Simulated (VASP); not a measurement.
A run of VASP 6.6.1 is set up as follows.

The input INCAR:

```
PREC = Accurate
ENCUT = 520
EDIFF = 1E-6
ISMEAR = -1
SIGMA = 0.01
LREAL = Auto
LASPH = T
NELM = 120
ALGO = Normal
ISIF = 2
LWAVE = F
LCHARG = F
GGA = PE
NBANDS = 82
GGA_COMPAT = F
```

File KPOINTS:

```
regular mesh
0
Gamma
  1 1 1
```

Contents of POSCAR:

```
Mg16O15
1.0
   -4.2543812300      4.2543812300      4.2543812300
    4.2543812300     -4.2543812300      4.2543812300
    4.2543812300      4.2543812300     -4.2543812300
Mg O
16 15
Direct
    0.0102517846      0.0092987671      0.0091297648
   -0.0026869947      0.2490024854      0.7484432701
    0.0144079707      0.5001777897      0.5000066719
   -0.0026846442      0.7486622209      0.2487508624
    0.2502031300     -0.0033627687      0.7545463903
    0.2501914949      0.2234116899      0.5235411167
    0.2501949032      0.5237412633      0.2232060196
    0.2502018372      0.7547443039     -0.0035854803
    0.5030889063      0.0015478162      0.5016374614
    0.4901511847      0.2492518753      0.2490840484
    0.5030907867      0.5018937854      0.0013319211
    0.4860038131      0.7359774150      0.7358078251
    0.7375522621     -0.0076933632      0.2448269075
    0.7375925735      0.2450265840     -0.0078687119
    0.7628463047      0.5049546300      0.7574674966
    0.7628001170      0.7576211030      0.5047381473
   -0.0071421667     -0.0034420987      0.4973558752
    0.2502011321      0.3832646657      0.3828086652
   -0.0070955089      0.4975711826     -0.0036119236
    0.0008034071      0.7505374642      0.7503877362
    0.2502001919     -0.0110360350      0.2475181332
    0.2502014846      0.2477390819     -0.0112002187
    0.2501999568      0.5036632554      0.7666316965
    0.2502007795      0.7667542760      0.5034124551
    0.4996088468     -0.0000607609     -0.0002110765
    0.5075325607      0.2538984970      0.7546900069
    0.5074868432      0.7548626525      0.2536780184
    0.7502128576     -0.0025611245      0.7526794913
    0.7501824184      0.2528670897      0.4972304750
    0.7501932308      0.4974236876      0.2526649451
    0.7502231999      0.7528893926     -0.0027468154
```

Potentials or basis: VASP PAW PBE potentials, release 64 (Mg, O).

Launch:

```bash
$ cat potpaw_PBE.64/Mg/POTCAR potpaw_PBE.64/O/POTCAR > POTCAR
$ mpirun -np 1 vasp_gam > vasp.out
```

(1) What does it give for the pressure?

(2) Estimate the band gap on the k mesh.

(3) Predict the largest force.

## Answers

(1) 6.2 GPa.

(2) 2.55 eV.

(3) 0.067 eV/Å.

Caveat: the k points lie up to 1.04 Å⁻¹ apart.

Timing: the PBE single point behind this (31 atoms in its input) needed 62 s of wall time on one MPI rank of Intel Xeon Platinum 8488C (Sapphire Rapids). The host was shared with other jobs.
